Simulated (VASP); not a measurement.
# Zr (P6_3/mmc) in VASP: relaxation of cell and atoms with r2SCAN

Aim: the relaxation of cell and atoms of Zr with r2SCAN.

Everything below comes from runs of VASP 6.6.1. Logs are shortened: lines on timing, memory, paths and dates and some standing lists are left out, and cuts for length are marked.

## 1. The cell of the first run

It takes space group P6_3/mmc (No. 194, hexagonal). The conventional cell has a = 3.238 Å, b = 3.238 Å, c = 5.160 Å, α = 90.00°, β = 90.00°, γ = 120.00°. Within 4.2 Å of Zr (site symmetry -6m2) lie 12 Zr at 3.19 to 3.24 Å.

## 2. Relaxation of cell and atoms, r2SCAN

Input file POSCAR:

```
Zr
1.0
    3.2380564923      0.0000000000      0.0000000000
   -1.6190282461      2.8042391812      0.0000000000
    0.0000000000      0.0000000000      5.1596551101
Zr
2
Direct
    0.3333333333      0.6666666667      0.2500000000
    0.6666666667      0.3333333333      0.7500000000
```

Input file INCAR.step1:

```
PREC = Accurate
ENCUT = 600
ISMEAR = 0
SIGMA = 0.1
LREAL = F
LASPH = T
NELM = 60
GGA = PE
ALGO = Normal
EDIFF = 1E-4
LWAVE = T
LCHARG = F
```

Input file INCAR.step2:

```
PREC = Accurate
ENCUT = 600
EDIFF = 1E-7
ISMEAR = 0
SIGMA = 0.1
LREAL = F
LASPH = T
NELM = 60
ALGO = Normal
ISIF = 3
LWAVE = F
LCHARG = F
METAGGA = R2SCAN
LMIXTAU = T
IBRION = 2
NSW = 80
EDIFFG = -0.01
ISTART = 1
```

Input file KPOINTS:

```
regular mesh
0
Gamma
  18 18 8
```

Potentials or basis: VASP PAW PBE potentials, release 64 (Zr_sv).

The run is started by

```bash
$ cat potpaw_PBE.64/Zr_sv/POTCAR > POTCAR
$ cp INCAR.step1 INCAR
$ mpirun -np 1 vasp_std > vasp.out
$ cp INCAR.step2 INCAR
$ mpirun -np 1 vasp_std > vasp.out
```

OUTCAR:

```text
PREC = Accurate
   ENCUT = 600
   EDIFF = 1E-7
   ISMEAR = 0
   LREAL = F
   LASPH = T
   NELM = 60
   ISIF = 3
   METAGGA = R2SCAN
   IBRION = 2
   NSW = 80
   EDIFFG = -0.01
   ISTART = 1

 ion  position               nearest neighbor table
   1  0.333  0.667  0.250-   2 3.19   2 3.19   2 3.19   2 3.19   2 3.19   2 3.19
   2  0.667  0.333  0.750-   1 3.19   1 3.19   1 3.19   1 3.19   1 3.19   1 3.19

  LATTYP: Found a hexagonal cell.
 ALAT       =     3.2380564923
 C/A-ratio  =     1.5934419682

  Lattice vectors:

 A1 = (   3.2380564923,   0.0000000000,   0.0000000000)
 A2 = (  -1.6190282461,   2.8042391812,   0.0000000000)
 A3 = (   0.0000000000,   0.0000000000,   5.1596551101)

Analysis of symmetry for initial positions (statically):
=====================================================================
 Subroutine PRICEL returns:
 Original cell was already a primitive cell.

 Routine SETGRP: Setting up the symmetry group for a
 hexagonal supercell.

 Subroutine GETGRP returns: Found 24 space group operations
 (whereof 12 operations were pure point group operations)
 out of a pool of 24 trial point group operations.

The static configuration has the point symmetry D_3d.
 The point group associated with its full space group is D_6h.

Analysis of symmetry for dynamics (positions and initial velocities):
=====================================================================
 Subroutine PRICEL returns:
 Original cell was already a primitive cell.

 Routine SETGRP: Setting up the symmetry group for a
 hexagonal supercell.

 Subroutine GETGRP returns: Found 24 space group operations
 (whereof 12 operations were pure point group operations)
 out of a pool of 24 trial point group operations.

The dynamic configuration has the point symmetry D_3d.
 The point group associated with its full space group is D_6h.

 Subroutine INISYM returns: Found 24 space group operations
 (whereof 12 operations are pure point group operations),
 and found     1 'primitive' translations

----------------------------------------------------------------------------------------

                                     Primitive cell

  volume of cell :      46.8511

  direct lattice vectors                    reciprocal lattice vectors
     3.238056492  0.000000000  0.000000000     0.308827225  0.178301481  0.000000000
    -1.619028246  2.804239181  0.000000000     0.000000000  0.356602963  0.000000000
     0.000000000  0.000000000  5.159655110     0.000000000  0.000000000  0.193811404

  length of vectors
     3.238056492  3.238056492  5.159655110     0.356602963  0.356602963  0.193811404

  position of ions in fractional coordinates (direct lattice)
     0.333333333  0.666666667  0.250000000
     0.666666667  0.333333333  0.750000000

  ion indices of the primitive-cell ions
   primitive index   ion index
                 1           1
                 2           2

----------------------------------------------------------------------------------------

 KPOINTS: regular mesh

Automatic generation of k-mesh.
 Grid dimensions read from file:
 generate k-points for:   18   18    8

 Generating k-lattice:

  Cartesian coordinates                     Fractional coordinates (reciprocal lattice)
     0.017157068  0.009905638  0.000000000     0.055555556  0.000000000  0.000000000
     0.000000000  0.019811276  0.000000000     0.000000000  0.055555556  0.000000000
     0.000000000  0.000000000  0.024226425     0.000000000  0.000000000  0.125000000

  Length of vectors
     0.019811276  0.019811276  0.024226425

  Shift w.r.t. Gamma in fractional coordinates (k-lattice)
     0.000000000  0.000000000  0.000000000

 Subroutine IBZKPT returns following result:
 ===========================================

 Found    185 irreducible k-points:

 Following reciprocal coordinates:
            Coordinates               Weight
  0.000000  0.000000  0.000000      1.000000
  0.055556 -0.000000  0.000000      6.000000
  0.111111 -0.000000  0.000000      6.000000
  0.166667 -0.000000  0.000000      6.000000
  0.222222 -0.000000  0.000000      6.000000
  0.277778  0.000000  0.000000      6.000000
[... 16 lines left out ...]
  0.333333  0.111111  0.000000     12.000000
  0.388889  0.111111  0.000000     12.000000
 [... further k-points ...]
   k-points           NKPTS =    185   k-points in BZ     NKDIM =    185   number of bands    NBANDS=     16
   number of dos      NEDOS =    301   number of ions     NIONS =      2
   total plane-waves  NPLWV =  32928
   dimension x,y,z NGX =    28 NGY =   28 NGZ =   42
   dimension x,y,z NGXF=    56 NGYF=   56 NGZF=   84
   ions per type =               2
   NGX,Y,Z   is equivalent  to a cutoff of  14.38, 14.38, 13.53 a.u.
   NGXF,Y,Z  is equivalent  to a cutoff of  28.75, 28.75, 27.07 a.u.
 SYSTEM =  unknown system
   PREC   = accura    normal or accurate (medium, high low for compatibility)
   ISTART =      1    job   : 0-new  1-cont  2-samecut
   ICHARG =      0    charge: 1-file 2-atom 10-const
   ISPIN  =      1    spin polarized calculation?
   LNONCOLLINEAR =      F non collinear calculations
   LSORBIT =      F    spin-orbit coupling
   LASPH  =      T    aspherical Exc in radial PAW
   ENCUT  =  600.0 eV  44.10 Ry    6.64 a.u.   6.47  6.47 10.31*2*pi/ulx,y,z
   NELM   =     60;   NELMIN=  2; NELMDL=  0     # of ELM steps
   EDIFF  = 0.1E-06   stopping-criterion for ELM
   LREAL  =      F    real-space projection
   EDIFFG = -.1E-01   stopping-criterion for IOM
   NSW    =     80    number of steps for IOM
   IBRION =      2    ionic relax: 0-MD 1-quasi-New 2-CG
   NFREE  =      1    steps in history (QN), initial steepest desc. (CG)
   ISIF   =      3    stress and relaxation
   ISYM   =      2    0-nonsym 1-usesym 2-fastsym
   POTIM  = 0.5000    time-step for ionic-motion
   TEBEG  =    0.0;   TEEND  =   0.0 temperature during run
   PSTRESS=    0.0 pullay stress
   NELECT =      24.0000    total number of electrons
   NUPDOWN=      -1.0000    fix difference up-down
   EMIN   =  10.00;   EMAX   =-10.00  energy-range for DOS
   EFERMI =   0.00;   METHOD = LEGACY
   ISMEAR =     0;   SIGMA  =   0.10  broadening in eV -4-tet -1-fermi 0-gaus
   EFERMI_NEDOS =   21; number of points for ismear=-14 and -15
   IALGO  =     38    algorithm
   IMIX   =      4    mixing-type and parameters
     AMIX     =   0.40;   BMIX     =  1.00
     AMIX_MAG =   1.60;   BMIX_MAG =  1.00
  volume/ion in A,a.u.               =      23.43       158.08
  Fermi-wavevector in a.u.,A,eV,Ry     =   1.309901  2.475354 23.345435  1.715841
  Thomas-Fermi vector in A             =   2.440468
   LORBIT       =      0    0 simple, 1 ext, 2 COOP (PROOUT), +10 PAW based schemes
   METAGGA = R2SCAN    functional components
   LHFCALC =     F    Hartree Fock is set to
   AEXX    =    0.0000 exact exchange contribution
   IVDW    =     0    specifies the selected vdW correction
   LEPSILON=     F    determine dielectric tensor
   LRPA    =     F    only Hartree local field effects (RPA)
 conjugate gradient relaxation of ions
 non-spin polarized calculation
 Gauss-broadening in eV      SIGMA  =   0.10
  energy-cutoff  :      600.00
  volume of cell :       46.85
 maximum number of plane-waves:      1592
 NGX is ok and might be reduce to    28
   NGX = 13   NGY = 13   NGZ = 21

--------------------------------------- Ionic step        1  -------------------------------------------

 number of electron      24.0000000 magnetization

 Free energy of the ion-electron system (eV)
  ---------------------------------------------------
  ext. energy  EPLUGINS =         0.00000000
  ---------------------------------------------------
  free energy    TOTEN  =       -45.50278093 eV

  energy without entropy =      -45.49573988  energy(sigma->0) =      -45.49926040

------------------------ aborting loop because EDIFF is reached ----------------------------------------

  FORCE on cell =-STRESS in cart. coord.  units (eV):
  Direction    XX          YY          ZZ          XY          YZ          ZX
  --------------------------------------------------------------------------------------
  -------------------------------------------------------------------------------------
  Total        0.1362743      0.1362743     -0.0095317      0.0000000      0.0000000     -0.0000000
  in kB        4.6601990      4.6601990     -0.3259558      0.0000000      0.0000000     -0.0000000
  external PRESSURE =       2.9981474 kB  Pullay stress =       0.0000000 kB
[... 93 lines left out ...]
  energy  without entropy=      -45.4961396206  energy(sigma->0) =      -45.49961020

--------------------------------------- Ionic step        4  -------------------------------------------

 number of electron      24.0000000 magnetization

 Free energy of the ion-electron system (eV)
  ---------------------------------------------------
  ext. energy  EPLUGINS =         0.00000000
  ---------------------------------------------------
  free energy    TOTEN  =       -45.50315869 eV

  energy without entropy =      -45.49631988  energy(sigma->0) =      -45.49973928

 E-fermi :   8.9508     XC(G=0): -11.9021

 val. band max:        8.9505781545   @ k =   0.1667  -0.0000   0.2500
 cond. band min:       8.9507641295   @ k =   0.3333   0.2778   0.3750
 fundamental gap:      0.0001859750
 Fermi energy:         8.9507514002

 k-point     1 :       0.0000    0.0000    0.0000
  band No.  band energies     occupation
      1     -41.6420      2.00000
      2     -41.4791      2.00000
      3     -19.4899      2.00000
      4     -18.5946      2.00000
      5     -18.5946      2.00000
      6     -18.4541      2.00000
[... 8 lines left out ...]
     15      10.6501      0.00000
     16      10.6501      0.00000
[... 420 lines left out ...]
  band No.  band energies     occupation
      1     -41.5015      2.00000
      2     -41.4480      2.00000
      3     -19.2543      2.00000
      4     -19.0830      2.00000
      5     -19.0466      2.00000
      6     -18.8420      2.00000
[... 8 lines left out ...]
     15      10.4923      0.00000
     16      13.4480      0.00000

 [... further k-points ...]

------------------------ aborting loop because EDIFF is reached ----------------------------------------

  FORCE on cell =-STRESS in cart. coord.  units (eV):
  Direction    XX          YY          ZZ          XY          YZ          ZX
  --------------------------------------------------------------------------------------
  -------------------------------------------------------------------------------------
  Total       -0.0010660     -0.0010660     -0.0034478     -0.0000000      0.0000000      0.0000000
  in kB       -0.0363329     -0.0363329     -0.1175160     -0.0000000      0.0000000      0.0000000
  external PRESSURE =      -0.0633939 kB  Pullay stress =       0.0000000 kB
[... 17 lines left out ...]
  FREE ENERGIE OF THE ION-ELECTRON SYSTEM (eV)
  ---------------------------------------------------
  free  energy   TOTEN  =       -45.5031586871 eV

  energy  without entropy=      -45.4963198805  energy(sigma->0) =      -45.49973928

 reached required accuracy - stopping structural energy minimisation
```

Run time: 39 min. Hardware: 1 thread of Oxide Virtual Turin-like, shared host; peak memory 0.28 GiB.

What came out:

* Free energy: -45.5032 eV
* Relaxed volume: 23.50 Å³/atom
* Relaxed cell: a = 3.247 Å, b = 3.247 Å, c = 5.149 Å, α = 90.00°, β = 90.00°, γ = 120.00°
* Space group after relaxing (to 0.1 Å): P6_3/mmc (No. 194)
* Energy gained by relaxing: 0.2 meV/atom
* Ionic steps: 4
* Pressure after relaxing: 0.0 GPa
* Band gap on the k mesh: zero (bands 12 and 13 overlap by 1.26 eV)

The path:
```tsv
step	energy change (eV)	largest force (eV/Å)	pressure (GPa)	volume (Å³)
1	0.0000	0.0000	0.30	46.85
2	-0.0002	0.0000	-0.30	47.15
3	-0.0003	0.0000	-0.10	47.05
4	-0.0004	0.0000	-0.01	47.01
```

Final structure:
```
Zr
1.0
     3.24674    0.00000    0.00000
    -1.62337    2.81176    0.00000
     0.00000    0.00000    5.14915
Zr
2
Direct
  0.33333 0.66667 0.25000
  0.66667 0.33333 0.75000
```

Caveat: the PAW data sets were made with another functional, which shifts forces and pressure a little.
